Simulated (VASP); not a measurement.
# AlAs in VASP: single point with PBE+D3(BJ)

Aim: the single point of AlAs with PBE+D3(BJ).

Everything below comes from runs of VASP 6.6.1. Logs are shortened: lines on timing, memory, paths and dates and some standing lists are left out, and cuts for length are marked.

**1. The cell of the first run**

The cell holds a slab with vacuum, 4 atoms: a = 4.038 Å, b = 4.038 Å, c = 18.417 Å, α = 90.00°, β = 90.00°, γ = 120.00°.

**2. Single point, PBE+D3(BJ) (layers slid over each other)**

Contents of INCAR:

```
SYSTEM = AlAs
PREC     = Accurate       ! precision mode
ENCUT    = 400            ! plane-wave cutoff, eV
EDIFF    = 1E-6           ! SCF threshold, eV
ISMEAR   = 0              ! smearing method
SIGMA    = 0.05           ! smearing width, eV
LREAL    = .FALSE.        ! projectors in reciprocal space
LASPH    = .TRUE.         ! aspherical terms in the spheres
NELM     = 120            ! most SCF steps
ALGO     = Normal         ! electronic algorithm
ISIF     = 2              ! what is computed and relaxed
LWAVE    = .FALSE.        ! write WAVECAR
LCHARG   = .FALSE.        ! write CHGCAR
LDIPOL   = .TRUE.       
IDIPOL   = 3            
DIPOL    = 0.5 0.5 0.377
GGA      = PE             ! functional
IVDW     = 12             ! dispersion correction
NBANDS   = 16             ! bands
GGA_COMPAT= .FALSE.      
NELMDL   = -8
```

Contents of KPOINTS:

```
Automatic mesh
0
G
  9 9 1
  0 0 0
```

Contents of POSCAR:

```
AlAs
1.0
    4.0381638196      0.0000000000      0.0000000000
   -2.0190819098      3.4971524524      0.0000000000
    0.0000000000      0.0000000000     18.4172774201
Al As
2 2
Direct
    0.3333333333      0.6666666667      0.2692384220
    0.0000000000      1.4444444444      0.5096995178
    0.6666666667      0.3333333333      0.2443357885
    0.3333333333      1.1111111111      0.4847968843
```

Potentials or basis: VASP PAW PBE potentials, release 64 (Al, As).

On the command line:

```console
$ cat potpaw_PBE.64/Al/POTCAR potpaw_PBE.64/As/POTCAR > POTCAR
$ mpirun -np 1 vasp_std > vasp.out
```

OUTCAR:

```text
SYSTEM = AlAs
   PREC = Accurate
   ENCUT = 400
   EDIFF = 1E-6
   ISMEAR = 0
   LREAL = .FALSE.
   LASPH = .TRUE.
   NELM = 120
   ISIF = 2
   GGA = PE
   IVDW = 12
   NELMDL = -8
 IVDW          = 12

 ion  position               nearest neighbor table
   1  0.333  0.667  0.269-   3 2.38   3 2.38   3 2.38
   2  0.000  0.444  0.510-   4 2.38   4 2.38   4 2.38
   3  0.667  0.333  0.244-   1 2.38   1 2.38   1 2.38
   4  0.333  0.111  0.485-   2 2.38   2 2.38   2 2.38

  LATTYP: Found a hexagonal cell.
 ALAT       =     4.0381638196
 C/A-ratio  =     4.5608049210

  Lattice vectors:

 A1 = (   4.0381638196,   0.0000000000,   0.0000000000)
 A2 = (  -2.0190819098,   3.4971524524,   0.0000000000)
 A3 = (   0.0000000000,   0.0000000000,  18.4172774201)

Analysis of symmetry for initial positions (statically):
=====================================================================
 Subroutine PRICEL returns:
 Original cell was already a primitive cell.

 Routine SETGRP: Setting up the symmetry group for a
 hexagonal supercell.

 Subroutine GETGRP returns: Found  1 space group operations
 (whereof  1 operations were pure point group operations)
 out of a pool of 24 trial point group operations.

The static configuration has the point symmetry C_1 .

Analysis of symmetry for dynamics (positions and initial velocities):
=====================================================================
 Subroutine PRICEL returns:
 Original cell was already a primitive cell.

 Routine SETGRP: Setting up the symmetry group for a
 hexagonal supercell.

 Subroutine GETGRP returns: Found  1 space group operations
 (whereof  1 operations were pure point group operations)
 out of a pool of 24 trial point group operations.

The dynamic configuration has the point symmetry C_1 .

 Subroutine INISYM returns: Found  1 space group operations
 (whereof  1 operations are pure point group operations),
 and found     1 'primitive' translations

----------------------------------------------------------------------------------------

                                     Primitive cell

  volume of cell :     260.0902

  direct lattice vectors                    reciprocal lattice vectors
     4.038163820  0.000000000  0.000000000     0.247637304  0.142973464  0.000000000
    -2.019081910  3.497152452  0.000000000     0.000000000  0.285946928  0.000000000
     0.000000000  0.000000000 18.417277420     0.000000000  0.000000000  0.054296842

  length of vectors
     4.038163820  4.038163820 18.417277420     0.285946928  0.285946928  0.054296842

  position of ions in fractional coordinates (direct lattice)
     0.333333333  0.666666667  0.269238422
     0.000000000  0.444444444  0.509699518
     0.666666667  0.333333333  0.244335789
     0.333333333  0.111111111  0.484796884

  ion indices of the primitive-cell ions
   primitive index   ion index
                 1           1
                 2           2
                 3           3
                 4           4

----------------------------------------------------------------------------------------

 KPOINTS: Automatic mesh

Automatic generation of k-mesh.
 Grid dimensions read from file:
 generate k-points for:    9    9    1

 Generating k-lattice:

  Cartesian coordinates                     Fractional coordinates (reciprocal lattice)
     0.027515256  0.015885940  0.000000000     0.111111111  0.000000000  0.000000000
     0.000000000  0.031771881  0.000000000     0.000000000  0.111111111  0.000000000
     0.000000000  0.000000000  0.054296842     0.000000000  0.000000000  1.000000000

  Length of vectors
     0.031771881  0.031771881  0.054296842

  Shift w.r.t. Gamma in fractional coordinates (k-lattice)
     0.000000000  0.000000000  0.000000000

 Subroutine IBZKPT returns following result:
 ===========================================

 Found     41 irreducible k-points:

 Following reciprocal coordinates:
            Coordinates               Weight
  0.000000  0.000000  0.000000      1.000000
  0.111111  0.000000  0.000000      2.000000
  0.000000  0.111111  0.000000      2.000000
 -0.111111  0.111111  0.000000      2.000000
  0.222222  0.000000  0.000000      2.000000
  0.000000  0.222222  0.000000      2.000000
[... 16 lines left out ...]
  0.333333  0.111111  0.000000      2.000000
 -0.111111  0.444444  0.000000      2.000000
 [... further k-points ...]
   k-points           NKPTS =     41   k-points in BZ     NKDIM =     41   number of bands    NBANDS=     16
   number of dos      NEDOS =    301   number of ions     NIONS =      4
   total plane-waves  NPLWV =  94080
   dimension x,y,z NGX =    28 NGY =   28 NGZ =  120
   dimension x,y,z NGXF=    56 NGYF=   56 NGZF=  240
   ions per type =               2   2
   NGX,Y,Z   is equivalent  to a cutoff of  11.53, 11.53, 10.83 a.u.
   NGXF,Y,Z  is equivalent  to a cutoff of  23.05, 23.05, 21.66 a.u.
 SYSTEM =  AlAs
   PREC   = accura    normal or accurate (medium, high low for compatibility)
   ISTART =      0    job   : 0-new  1-cont  2-samecut
   ICHARG =      2    charge: 1-file 2-atom 10-const
   ISPIN  =      1    spin polarized calculation?
   LNONCOLLINEAR =      F non collinear calculations
   LSORBIT =      F    spin-orbit coupling
   LASPH  =      T    aspherical Exc in radial PAW
   ENCUT  =  400.0 eV  29.40 Ry    5.42 a.u.   6.59  6.59 30.03*2*pi/ulx,y,z
   NELM   =    120;   NELMIN=  2; NELMDL= -8     # of ELM steps
   EDIFF  = 0.1E-05   stopping-criterion for ELM
   LREAL  =      F    real-space projection
   EDIFFG = 0.1E-04   stopping-criterion for IOM
   NSW    =      0    number of steps for IOM
   IBRION =     -1    ionic relax: 0-MD 1-quasi-New 2-CG
   NFREE  =      0    steps in history (QN), initial steepest desc. (CG)
   ISIF   =      2    stress and relaxation
   ISYM   =      2    0-nonsym 1-usesym 2-fastsym
   POTIM  = 0.5000    time-step for ionic-motion
   TEBEG  =    0.0;   TEEND  =   0.0 temperature during run
   PSTRESS=    0.0 pullay stress
   NELECT =      16.0000    total number of electrons
   NUPDOWN=      -1.0000    fix difference up-down
   EMIN   =  10.00;   EMAX   =-10.00  energy-range for DOS
   EFERMI =   0.00;   METHOD = LEGACY
   ISMEAR =     0;   SIGMA  =   0.05  broadening in eV -4-tet -1-fermi 0-gaus
   EFERMI_NEDOS =   21; number of points for ismear=-14 and -15
   IALGO  =     38    algorithm
   IMIX   =      4    mixing-type and parameters
     AMIX     =   0.40;   BMIX     =  1.00
     AMIX_MAG =   1.60;   BMIX_MAG =  1.00
  volume/ion in A,a.u.               =      65.02       438.79
  Fermi-wavevector in a.u.,A,eV,Ry     =   0.646259  1.221253  5.682489  0.417651
  Thomas-Fermi vector in A             =   1.714184
   LORBIT       =      0    0 simple, 1 ext, 2 COOP (PROOUT), +10 PAW based schemes
   GGA     = PE    functional components
   LHFCALC =     F    Hartree Fock is set to
   AEXX    =    0.0000 exact exchange contribution
   IVDW    =    12    specifies the selected vdW correction
   LEPSILON=     F    determine dielectric tensor
   LRPA    =     F    only Hartree local field effects (RPA)
 non-spin polarized calculation
 Gauss-broadening in eV      SIGMA  =   0.05
  energy-cutoff  :      400.00
  volume of cell :      260.09
 maximum number of plane-waves:      4789
   NGX = 13   NGY = 13   NGZ = 61

 number of electron      15.9999999 magnetization

 dipolmoment           0.000000      0.000000     -0.122958 electrons x Angstroem

 Free energy of the ion-electron system (eV)
  ---------------------------------------------------
  ext. energy  EPLUGINS =         0.00000000
  ---------------------------------------------------
  free energy    TOTEN  =       -16.76635163 eV

  energy without entropy =      -16.76635163  energy(sigma->0) =      -16.76635163

 E-fermi :  -1.4418     XC(G=0):  -4.1171

 val. band max:       -1.6622836397   @ k =   0.3333   0.3333   0.0000
 cond. band min:      -0.6768284340   @ k =   0.0000   0.0000   0.0000
 fundamental gap:      0.9854552057
 Fermi energy:        -1.4417857929

 k-point     1 :       0.0000    0.0000    0.0000
  band No.  band energies     occupation
      1     -13.3495      2.00000
      2     -12.5646      2.00000
      3      -4.7262      2.00000
      4      -3.5875      2.00000
      5      -3.0030      2.00000
      6      -2.9965      2.00000
[... 8 lines left out ...]
     15       3.0640      0.00000
     16       3.0806      0.00000

 k-point     2 :       0.1111    0.0000    0.0000
  band No.  band energies     occupation
      1     -13.2503      2.00000
      2     -12.4655      2.00000
      3      -4.6673      2.00000
      4      -3.9640      2.00000
      5      -3.4717      2.00000
      6      -3.1751      2.00000
[... 8 lines left out ...]
     15       3.0565      0.00000
     16       3.1814      0.00000

 k-point     3 :       0.0000    0.1111    0.0000
  band No.  band energies     occupation
      1     -13.2502      2.00000
      2     -12.4655      2.00000
      3      -4.6617      2.00000
      4      -3.9818      2.00000
      5      -3.4650      2.00000
      6      -3.1719      2.00000
[... 8 lines left out ...]
     15       3.0765      0.00000
     16       3.1507      0.00000

 k-point     4 :      -0.1111    0.1111    0.0000
  band No.  band energies     occupation
      1     -13.2502      2.00000
      2     -12.4654      2.00000
      3      -4.6610      2.00000
      4      -3.9849      2.00000
      5      -3.4632      2.00000
      6      -3.1707      2.00000
[... 8 lines left out ...]
     15       3.0394      0.00000
     16       3.1872      0.00000

 k-point     5 :       0.2222    0.0000    0.0000
  band No.  band energies     occupation
      1     -12.9721      2.00000
      2     -12.1876      2.00000
      3      -5.4961      2.00000
      4      -4.7634      2.00000
      5      -4.0520      2.00000
      6      -3.5421      2.00000
[... 8 lines left out ...]
     15       3.7709      0.00000
     16       3.8412      0.00000

 k-point     6 :       0.0000    0.2222    0.0000
  band No.  band energies     occupation
      1     -12.9717      2.00000
      2     -12.1875      2.00000
      3      -5.5011      2.00000
      4      -4.7561      2.00000
      5      -4.0665      2.00000
      6      -3.5389      2.00000
[... 8 lines left out ...]
     15       3.7578      0.00000
     16       3.8472      0.00000
[... 267 lines left out ...]
 k-point    21 :       0.1111    0.2222    0.0000
  band No.  band energies     occupation
      1     -12.7254      2.00000
      2     -11.9416      2.00000
      3      -6.2286      2.00000
      4      -5.4557      2.00000
      5      -4.0968      2.00000
      6      -3.7727      2.00000
[... 8 lines left out ...]
     15       3.6623      0.00000
     16       4.2272      0.00000

 k-point    22 :       0.3333   -0.1111    0.0000
  band No.  band energies     occupation
      1     -12.7258      2.00000
      2     -11.9416      2.00000
      3      -6.2249      2.00000
      4      -5.4593      2.00000
      5      -4.0949      2.00000
      6      -3.7698      2.00000
[... 8 lines left out ...]
     15       3.6663      0.00000
     16       4.1720      0.00000

 k-point    23 :       0.3333    0.1111    0.0000
  band No.  band energies     occupation
      1     -12.3615      2.00000
      2     -11.5780      2.00000
      3      -7.1582      2.00000
      4      -6.3854      2.00000
      5      -4.4678      2.00000
      6      -3.6831      2.00000
[... 8 lines left out ...]
     15       4.6110      0.00000
     16       4.7751      0.00000

 k-point    24 :      -0.1111    0.4444    0.0000
  band No.  band energies     occupation
      1     -12.3600      2.00000
      2     -11.5776      2.00000
      3      -7.1691      2.00000
      4      -6.3819      2.00000
      5      -4.4620      2.00000
      6      -3.6868      2.00000
[... 8 lines left out ...]
     15       4.6003      0.00000
     16       4.8040      0.00000

 [... further k-points ...]

------------------------ aborting loop because EDIFF is reached ----------------------------------------

 vacuum level on the upper side and lower side of the slab       (xc-potential included)        -0.775         0.746

 Edisp (eV)   -0.68813

 E8    (eV) :    -0.3080

  FORCE on cell =-STRESS in cart. coord.  units (eV):
  Direction    XX          YY          ZZ          XY          YZ          ZX
  --------------------------------------------------------------------------------------
  -------------------------------------------------------------------------------------
  Total       0.02282    -0.01599    -0.43109     0.06988    -0.15253    -0.13504
  in kB       0.14056    -0.09853    -2.65554     0.43048    -0.93958    -0.83187
  external pressure =       -0.87 kB  Pullay stress =        0.00 kB

 VOLUME and BASIS-vectors are now :
 -----------------------------------------------------------------------------
  energy-cutoff  :      400.00
  volume of cell :      260.09
      direct lattice vectors                 reciprocal lattice vectors
     4.038163820  0.000000000  0.000000000     0.247637304  0.142973464  0.000000000
    -2.019081910  3.497152452  0.000000000     0.000000000  0.285946928  0.000000000
     0.000000000  0.000000000 18.417277420     0.000000000  0.000000000  0.054296842

 POSITION                                       TOTAL-FORCE (eV/Angst)
 -----------------------------------------------------------------------------------
     -0.00000      2.33143      4.95864        -0.018698     -0.003083      0.089911
     -0.89737      1.55429      9.38728        -0.000667      0.009435     -0.021809
      2.01908      1.16572      4.50000         0.047155      0.038190      0.010362
      1.12171      0.38857      8.92864        -0.027791     -0.044542     -0.078464
 -----------------------------------------------------------------------------------
    total drift:                               -0.000123      0.000008     -0.000081

  FREE ENERGIE OF THE ION-ELECTRON SYSTEM (eV)
  ---------------------------------------------------
  free  energy   TOTEN  =       -17.4544819976 eV

  energy  without entropy=      -17.4544819976  energy(sigma->0) =      -17.45448200

 vacuum level on the upper side and lower side of the slab         2.332         3.908
```

Wall time 5 min (1 thread of Intel Xeon 8481C, shared host); peak memory 0.35 GiB.

Results:

```
Free energy                : -17.4545 eV
Largest force              : 0.094 eV/Å
Band gap on the k mesh     : 0.99 eV (least direct gap 1.24 eV)
Dispersion energy per atom : -0.172 eV
```

Forces in eV/Å, atoms in the order of the input:
```
Al  -0.019 -0.003  0.090
Al  -0.001  0.009 -0.022
As   0.047  0.038  0.010
As  -0.028 -0.045 -0.078
```

Caveat: the cell differs from its parent crystal (layers slid over each other).
